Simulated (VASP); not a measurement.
# Ga3Se (P1) in VASP: notebook

The runs below take Ga3Se through single point, with PBEsol.

Everything below comes from runs of VASP 6.6.1. Logs are shortened: lines on timing, memory, paths and dates and some standing lists are left out, and cuts for length are marked.

### 1 The cell of the first run

The typed cell holds 4 atoms: a = 4.492 Å, b = 4.448 Å, c = 4.388 Å, α = 90.56°, β = 89.56°, γ = 89.15°.

### 2 Single point, PBEsol (atoms moved at random and the cell strained at random)

Contents of INCAR:

```
SYSTEM = Ga3Se
PREC = Accurate
ENCUT = 520
EDIFF = 1E-7
ISMEAR = 0
SIGMA = 0.1
LREAL = .FALSE.
LASPH = .TRUE.
NELM = 80
ALGO = Normal
ISIF = 2
LWAVE = .FALSE.
LCHARG = .FALSE.
GGA = PS
NBANDS = 30
```

Contents of KPOINTS:

```
Automatic mesh
0
G
  6 6 6
  0 0 0
```

Contents of POSCAR:

```
Ga3Se
1.0
    4.4921562862      0.0332198320      0.0170783779
    0.0332198320      4.4473301039     -0.0215879250
    0.0170783779     -0.0215879250      4.3876386072
Ga Se
3 1
Direct
   -0.0173132060      0.5036213346      0.4980342700
    0.5069960751      0.0016751679      0.5053841053
    0.5018340662      0.5098205774     -0.0060969037
    0.0164057925      0.0105678324      0.0090031242
```

Potentials or basis: VASP PAW PBE potentials, release 64 (Ga_d, Se).

Started as:

```sh
> cat potpaw_PBE.64/Ga_d/POTCAR potpaw_PBE.64/Se/POTCAR > POTCAR
> mpirun -np 1 vasp_std > vasp.out
```

OUTCAR:

```text
SYSTEM = Ga3Se
   PREC = Accurate
   ENCUT = 520
   EDIFF = 1E-7
   ISMEAR = 0
   LREAL = .FALSE.
   LASPH = .TRUE.
   NELM = 80
   ISIF = 2
   GGA = PS

 ion  position               nearest neighbor table
   1  0.983  0.504  0.498-
   2  0.507  0.002  0.505-
   3  0.502  0.510  0.994-
   4  0.016  0.011  0.009-

  LATTYP: Found a triclinic cell.
 ALAT       =     7.7007988175
 B/A-ratio  =     1.2825570836
 C/A-ratio  =     0.5833565694
 COS(alpha) =     0.0001188016
 COS(beta)  =     0.5791459383
 COS(gamma) =     0.7738814474

  Lattice vectors:

 A1 = (  -4.4760148321,   4.4356981969,  -4.4263049101)
 A2 = (  -0.0009369238,   4.4905059539,  -8.7968651394)
 A3 = (  -4.4921562862,  -0.0332198320,  -0.0170783779)

Analysis of symmetry for initial positions (statically):
=====================================================================
 Subroutine PRICEL returns:
 Original cell was already a primitive cell.

 Routine SETGRP: Setting up the symmetry group for a
 triclinic supercell.

 Subroutine GETGRP returns: Found  1 space group operations
 (whereof  1 operations were pure point group operations)
 out of a pool of  2 trial point group operations.

The static configuration has the point symmetry C_1 .

Analysis of symmetry for dynamics (positions and initial velocities):
=====================================================================
 Subroutine PRICEL returns:
 Original cell was already a primitive cell.

 Routine SETGRP: Setting up the symmetry group for a
 triclinic supercell.

 Subroutine GETGRP returns: Found  1 space group operations
 (whereof  1 operations were pure point group operations)
 out of a pool of  2 trial point group operations.

The dynamic configuration has the point symmetry C_1 .

 Subroutine INISYM returns: Found  1 space group operations
 (whereof  1 operations are pure point group operations),
 and found     1 'primitive' translations

----------------------------------------------------------------------------------------

                                     Primitive cell

  volume of cell :      87.6484

  direct lattice vectors                    reciprocal lattice vectors
     4.492156286  0.033219832  0.017078378     0.222625897 -0.001667175 -0.000874748
[... 86 lines left out ...]
   LSORBIT =      F    spin-orbit coupling
   LASPH  =      T    aspherical Exc in radial PAW
   ENCUT  =  520.0 eV  38.22 Ry    6.18 a.u.   8.35  8.27  8.16*2*pi/ulx,y,z
   NELM   =     80;   NELMIN=  2; NELMDL= -5     # of ELM steps
   EDIFF  = 0.1E-06   stopping-criterion for ELM
   LREAL  =      F    real-space projection
   EDIFFG = 0.1E-05   stopping-criterion for IOM
   NSW    =      0    number of steps for IOM
   IBRION =     -1    ionic relax: 0-MD 1-quasi-New 2-CG
   NFREE  =      0    steps in history (QN), initial steepest desc. (CG)
   ISIF   =      2    stress and relaxation
   ISYM   =      2    0-nonsym 1-usesym 2-fastsym
   POTIM  = 0.5000    time-step for ionic-motion
   TEBEG  =    0.0;   TEEND  =   0.0 temperature during run
   PSTRESS=    0.0 pullay stress
   NELECT =      45.0000    total number of electrons
   NUPDOWN=      -1.0000    fix difference up-down
   EMIN   =  10.00;   EMAX   =-10.00  energy-range for DOS
   EFERMI =   0.00;   METHOD = LEGACY
   ISMEAR =     0;   SIGMA  =   0.10  broadening in eV -4-tet -1-fermi 0-gaus
   EFERMI_NEDOS =   21; number of points for ismear=-14 and -15
   IALGO  =     38    algorithm
   IMIX   =      4    mixing-type and parameters
     AMIX     =   0.40;   BMIX     =  1.00
     AMIX_MAG =   1.60;   BMIX_MAG =  1.00
  volume/ion in A,a.u.               =      21.91       147.87
  Fermi-wavevector in a.u.,A,eV,Ry     =   1.310884  2.477212 23.380483  1.718417
  Thomas-Fermi vector in A             =   2.441384
   LORBIT       =      0    0 simple, 1 ext, 2 COOP (PROOUT), +10 PAW based schemes
   GGA     = PS    functional components
   LHFCALC =     F    Hartree Fock is set to
   AEXX    =    0.0000 exact exchange contribution
   IVDW    =     0    specifies the selected vdW correction
   LEPSILON=     F    determine dielectric tensor
   LRPA    =     F    only Hartree local field effects (RPA)
 non-spin polarized calculation
 Gauss-broadening in eV      SIGMA  =   0.10
  energy-cutoff  :      520.00
  volume of cell :       87.65
 maximum number of plane-waves:      2381
 NGX is ok and might be reduce to    36
   NGX = 17   NGY = 17   NGZ = 17

 number of electron      45.0000004 magnetization

 Free energy of the ion-electron system (eV)
  ---------------------------------------------------
  ext. energy  EPLUGINS =         0.00000000
  ---------------------------------------------------
  free energy    TOTEN  =       -13.92766653 eV

  energy without entropy =      -13.92075748  energy(sigma->0) =      -13.92421201

 E-fermi :   4.4123     XC(G=0): -10.3754

 val. band max:        4.3894332448   @ k =   0.1667   0.3333   0.5000
 cond. band min:       4.4199688547   @ k =   0.1667   0.0000   0.5000
 fundamental gap:      0.0305356099
 Fermi energy:         4.4123174007

 k-point     1 :       0.0000    0.0000    0.0000
  band No.  band energies     occupation
      1     -10.5518      2.00000
      2     -10.5417      2.00000
      3     -10.5313      2.00000
      4     -10.5191      2.00000
      5     -10.4911      2.00000
      6     -10.4634      2.00000
[... 781 lines left out ...]
     29       9.5060      0.00000
     30      10.1738      0.00000

 [... further k-points ...]

------------------------ aborting loop because EDIFF is reached ----------------------------------------

  FORCE on cell =-STRESS in cart. coord.  units (eV):
  Direction    XX          YY          ZZ          XY          YZ          ZX
  --------------------------------------------------------------------------------------
  -------------------------------------------------------------------------------------
  Total       -2.1003063     -2.0028882     -1.9917583      0.0162063      0.0016155     -0.0464403
  in kB      -38.3927348    -36.6119718    -36.4085221      0.2962448      0.0295303     -0.8489088
  external PRESSURE =     -37.1377429 kB  Pullay stress =       0.0000000 kB

 VOLUME and BASIS-vectors are now :
 -----------------------------------------------------------------------------
  energy-cutoff  :      520.00
  volume of cell :       87.65
      direct lattice vectors                 reciprocal lattice vectors
     4.492156286  0.033219832  0.017078378     0.222625897 -0.001667175 -0.000874748
     0.033219832  4.447330104 -0.021587925    -0.001667175  0.224871864  0.001112897
     0.017078378 -0.021587925  4.387638607    -0.000874748  0.001112897  0.227921908

 POSITION                                       TOTAL-FORCE (eV/Angst)
 -----------------------------------------------------------------------------------
      4.43962      2.26166      2.19110         0.102096     -0.012858     -0.012297
      2.28619      0.01338      2.22607        -0.066601      0.030716     -0.024292
      2.28823      2.26255      4.35845        -0.067523     -0.021421      0.025091
      0.07420      0.04735      0.03955         0.032028      0.003562      0.011498
 -----------------------------------------------------------------------------------
    total drift:                                0.000206      0.000650     -0.000229

  FREE ENERGIE OF THE ION-ELECTRON SYSTEM (eV)
  ---------------------------------------------------
  free  energy   TOTEN  =       -13.9276665323 eV

  energy  without entropy=      -13.9207574831  energy(sigma->0) =      -13.92421201
```

stdout:

```text
POSCAR found type information on POSCAR GaSe
 POSCAR found :  2 types and       4 ions
 scaLAPACK will be used
 -----------------------------------------------------------------------------
|                                                                             |
|                                                                             |
|     You enforced a specific xc type in the INCAR file but a different       |
|     I HOPE YOU KNOW WHAT YOU ARE DOING!                                     |
|                                                                             |
 -----------------------------------------------------------------------------

 LDA part: xc-table for (Slater+PW92), standard interpolation
 POSCAR, INCAR and KPOINTS ok, starting setup
 FFT: planning ... GRIDC
 FFT: planning ... GRID_SOFT
 FFT: planning ... GRID
 WAVECAR not read
 entering main loop
```

Run time: 1.9 min. Hardware: 1 thread of Intel Xeon 6975P-C (Granite Rapids), shared host; peak memory 0.37 GiB.

Results:

```yaml
Free_energy: -13.9277 eV
Pressure: -3.7 GPa
Largest_force: 0.104 eV/Å
```

Forces in eV/Å, atoms in the order of the input:
```
Ga   0.102 -0.013 -0.012
Ga  -0.067  0.031 -0.024
Ga  -0.068 -0.021  0.025
Se   0.032  0.004  0.011
```

Caveat: the cell differs from its parent crystal (atoms moved at random and the cell strained at random); the PAW data sets were made with another functional, which shifts forces and pressure a little.

### 3 Single point, PBEsol

Contents of INCAR:

```
ALGO = Normal
EDIFF = 1E-7
ENCUT = 520
GGA = PS
ISIF = 2
ISMEAR = 0
LASPH = T
LCHARG = T
LELF = T
LREAL = F
LVHAR = T
LWAVE = F
NBANDS = 30
NELM = 100
PREC = Accurate
SIGMA = 0.1
```

Contents of KPOINTS:

```
k-points
0
Gamma
  6 6 6
```

POSCAR is that of step 2.

Potentials or basis: VASP PAW PBE potentials, release 64 (Ga_d, Se).

Started as:

```sh
> cat potpaw_PBE.64/Ga_d/POTCAR potpaw_PBE.64/Se/POTCAR > POTCAR
> mpirun -np 1 vasp_std > vasp.out
```

Run time: 99 s. Hardware: 1 thread of Intel Xeon 6975P-C (Granite Rapids), shared host; peak memory 0.38 GiB.

The run converged. Its results:

```
Free energy   : -13.9277 eV
Pressure      : -3.7 GPa
Largest force : 0.104 eV/Å
```

Forces on the atoms (eV/Å):
```
Ga   0.102 -0.013 -0.012
Ga  -0.067  0.031 -0.024
Ga  -0.068 -0.021  0.025
Se   0.032  0.004  0.011
```

Stress tensor (GPa, compression positive):
```
-3.84  0.03 -0.08
 0.03 -3.66  0.00
-0.08  0.00 -3.64
```

Levels at points of the mesh, in eV from the Fermi level:
```csv
k point,band 18,band 19,band 20,band 21,band 22,band 23,band 24,band 25,band 26,band 27
"(0.00, 0.00, 0.00)",-3.83,-3.69,-3.59,-2.89,-2.71,1.47,1.57,1.75,4.23,4.45
"(0.50, 0.00, 0.00)",-5.20,-2.81,-2.69,-2.11,-1.01,-0.34,-0.17,1.25,3.87,4.18
"(0.00, 0.50, 0.00)",-5.27,-2.86,-2.68,-2.17,-1.14,-0.23,-0.09,1.22,3.91,4.04
"(0.50, 0.50, 0.00)",-6.78,-6.41,-2.08,-0.67,-0.60,-0.54,1.49,1.61,1.80,2.05
"(0.00, 0.00, 0.50)",-5.30,-2.82,-2.71,-2.22,-1.16,-0.22,-0.18,1.11,3.88,4.00
"(0.50, 0.00, 0.50)",-6.76,-6.33,-2.14,-0.81,-0.74,-0.66,1.29,1.50,1.70,2.02
"(0.00, 0.50, 0.50)",-6.72,-6.32,-2.18,-0.89,-0.82,-0.78,1.13,1.52,1.61,1.86
"(0.50, 0.50, 0.50)",-5.12,-4.95,-4.83,-4.81,-4.78,-3.43,3.76,3.95,4.14,8.20
```

Caveat: the PAW data sets were made with another functional, which shifts forces and pressure a little.

### 4 Single point, PBEsol

Contents of INCAR:

```
SYSTEM = Ga3Se
PREC = Accurate
ENCUT = 500
EDIFF = 1E-6
ISMEAR = 0
SIGMA = 0.1
LREAL = .FALSE.
LASPH = .TRUE.
NELM = 120
ALGO = Normal
ISIF = 2
LWAVE = .FALSE.
LCHARG = .TRUE.
GGA = PS
LELF = .TRUE.
LVHAR = .TRUE.
NBANDS = 30
GGA_COMPAT = .FALSE.
```

Contents of KPOINTS:

```
regular mesh
0
G
  4 4 4
  0 0 0
```

POSCAR is that of step 3.

Potentials or basis: VASP PAW PBE potentials, release 64 (Ga_d, Se).

Started as:

```sh
> cat potpaw_PBE.64/Ga_d/POTCAR potpaw_PBE.64/Se/POTCAR > POTCAR
> mpirun -np 1 vasp_std > vasp.out
```

OUTCAR:

```text
SYSTEM = Ga3Se
   PREC = Accurate
   ENCUT = 500
   EDIFF = 1E-6
   ISMEAR = 0
   LREAL = .FALSE.
   LASPH = .TRUE.
   NELM = 120
   ISIF = 2
   GGA = PS

 ion  position               nearest neighbor table
   1  0.983  0.504  0.498-
   2  0.507  0.002  0.505-
   3  0.502  0.510  0.994-
   4  0.016  0.011  0.009-

  LATTYP: Found a triclinic cell.
 ALAT       =     7.7007988175
 B/A-ratio  =     1.2825570836
 C/A-ratio  =     0.5833565694
 COS(alpha) =     0.0001188016
 COS(beta)  =     0.5791459383
 COS(gamma) =     0.7738814474

  Lattice vectors:

 A1 = (  -4.4760148321,   4.4356981969,  -4.4263049101)
 A2 = (  -0.0009369238,   4.4905059539,  -8.7968651394)
 A3 = (  -4.4921562862,  -0.0332198320,  -0.0170783779)

Analysis of symmetry for initial positions (statically):
=====================================================================
 Subroutine PRICEL returns:
 Original cell was already a primitive cell.

 Routine SETGRP: Setting up the symmetry group for a
 triclinic supercell.

 Subroutine GETGRP returns: Found  1 space group operations
 (whereof  1 operations were pure point group operations)
 out of a pool of  2 trial point group operations.

The static configuration has the point symmetry C_1 .

Analysis of symmetry for dynamics (positions and initial velocities):
=====================================================================
 Subroutine PRICEL returns:
 Original cell was already a primitive cell.

 Routine SETGRP: Setting up the symmetry group for a
 triclinic supercell.

 Subroutine GETGRP returns: Found  1 space group operations
 (whereof  1 operations were pure point group operations)
 out of a pool of  2 trial point group operations.

[... 117 lines left out ...]
   EMIN   =  10.00;   EMAX   =-10.00  energy-range for DOS
   EFERMI =   0.00;   METHOD = LEGACY
   ISMEAR =     0;   SIGMA  =   0.10  broadening in eV -4-tet -1-fermi 0-gaus
   EFERMI_NEDOS =   21; number of points for ismear=-14 and -15
   IALGO  =     38    algorithm
   IMIX   =      4    mixing-type and parameters
     AMIX     =   0.40;   BMIX     =  1.00
     AMIX_MAG =   1.60;   BMIX_MAG =  1.00
  volume/ion in A,a.u.               =      21.91       147.87
  Fermi-wavevector in a.u.,A,eV,Ry     =   1.310884  2.477212 23.380483  1.718417
  Thomas-Fermi vector in A             =   2.441384
   LORBIT       =      0    0 simple, 1 ext, 2 COOP (PROOUT), +10 PAW based schemes
   GGA     = PS    functional components
   LHFCALC =     F    Hartree Fock is set to
   AEXX    =    0.0000 exact exchange contribution
   IVDW    =     0    specifies the selected vdW correction
   LEPSILON=     F    determine dielectric tensor
   LRPA    =     F    only Hartree local field effects (RPA)
 non-spin polarized calculation
 Gauss-broadening in eV      SIGMA  =   0.10
  energy-cutoff  :      500.00
  volume of cell :       87.65
 maximum number of plane-waves:      2256
 NGX is ok and might be reduce to    36
   NGX = 17   NGY = 17   NGZ = 15

 number of electron      44.9999994 magnetization

 Free energy of the ion-electron system (eV)
  ---------------------------------------------------
  ext. energy  EPLUGINS =         0.00000000
  ---------------------------------------------------
  free energy    TOTEN  =       -13.87229065 eV

  energy without entropy =      -13.86445229  energy(sigma->0) =      -13.86837147

 E-fermi :   4.4630     XC(G=0): -10.3736

 val. band max:        4.3757017352   @ k =   0.2500   0.5000   0.2500
 cond. band min:       4.4776673988   @ k =  -0.2500   0.5000   0.2500
 fundamental gap:      0.1019656637
 Fermi energy:         4.4629769765

 k-point     1 :       0.0000    0.0000    0.0000
  band No.  band energies     occupation
      1     -10.5594      2.00000
      2     -10.5532      2.00000
      3     -10.5381      2.00000
      4     -10.5288      2.00000
      5     -10.5034      2.00000
      6     -10.4697      2.00000
[... 781 lines left out ...]
     29      10.2750      0.00000
     30      12.0473      0.00000

 [... further k-points ...]

------------------------ aborting loop because EDIFF is reached ----------------------------------------

  FORCE on cell =-STRESS in cart. coord.  units (eV):
  Direction    XX          YY          ZZ          XY          YZ          ZX
  --------------------------------------------------------------------------------------
  -------------------------------------------------------------------------------------
  Total       -2.0329517     -1.8698465     -1.6732265      0.1657504     -0.2442579      0.1332510
  in kB      -37.1615213    -34.1800254    -30.5858929      3.0298496     -4.4649342      2.4357744
  external PRESSURE =     -33.9758132 kB  Pullay stress =       0.0000000 kB

 VOLUME and BASIS-vectors are now :
 -----------------------------------------------------------------------------
  energy-cutoff  :      500.00
  volume of cell :       87.65
      direct lattice vectors                 reciprocal lattice vectors
     4.492156286  0.033219832  0.017078378     0.222625897 -0.001667175 -0.000874748
     0.033219832  4.447330104 -0.021587925    -0.001667175  0.224871864  0.001112897
     0.017078378 -0.021587925  4.387638607    -0.000874748  0.001112897  0.227921908

 POSITION                                       TOTAL-FORCE (eV/Angst)
 -----------------------------------------------------------------------------------
      4.43962      2.26166      2.19110         0.139192     -0.012467     -0.014872
      2.28619      0.01338      2.22607        -0.070722      0.039461     -0.028869
      2.28823      2.26255      4.35845        -0.069310     -0.022805      0.044426
      0.07420      0.04735      0.03955         0.000839     -0.004190     -0.000685
 -----------------------------------------------------------------------------------
    total drift:                               -0.000273      0.000599     -0.000375

  FREE ENERGIE OF THE ION-ELECTRON SYSTEM (eV)
  ---------------------------------------------------
  free  energy   TOTEN  =       -13.8722906510 eV

  energy  without entropy=      -13.8644522855  energy(sigma->0) =      -13.86837147
```

Wall time 90 s (1 thread of Intel Xeon 8259CL, shared host); peak memory 0.23 GiB.

Results:

```yaml
Free_energy: -13.8723 eV
Pressure: -3.4 GPa
Largest_force: 0.141 eV/Å
```

Forces on the atoms (eV/Å):
```
Ga   0.139 -0.012 -0.015
Ga  -0.071  0.039 -0.029
Ga  -0.069 -0.023  0.044
Se   0.001 -0.004 -0.001
```

Levels at points of the mesh, in eV from the Fermi level:
```tsv
k point	band 18	band 19	band 20	band 21	band 22	band 23	band 24	band 25	band 26	band 27
(0.00, 0.00, 0.00)	-3.86	-3.72	-3.62	-2.95	-2.76	1.43	1.53	1.71	4.17	4.40
(0.50, 0.00, 0.00)	-5.25	-2.83	-2.71	-2.17	-1.04	-0.40	-0.22	1.20	3.82	4.14
(0.00, 0.50, 0.00)	-5.33	-2.88	-2.70	-2.23	-1.17	-0.28	-0.15	1.17	3.86	3.99
(0.50, 0.50, 0.00)	-6.83	-6.47	-2.10	-0.72	-0.63	-0.57	1.43	1.56	1.75	2.00
(0.00, 0.00, 0.50)	-5.35	-2.85	-2.73	-2.28	-1.19	-0.28	-0.24	1.07	3.83	3.95
(0.50, 0.00, 0.50)	-6.80	-6.39	-2.15	-0.85	-0.78	-0.69	1.23	1.44	1.65	1.96
(0.00, 0.50, 0.50)	-6.76	-6.38	-2.19	-0.94	-0.85	-0.82	1.07	1.47	1.56	1.80
(0.50, 0.50, 0.50)	-5.18	-5.01	-4.86	-4.84	-4.81	-3.49	3.72	3.92	4.12	8.14
```

Caveat: the PAW data sets were made with another functional, which shifts forces and pressure a little.
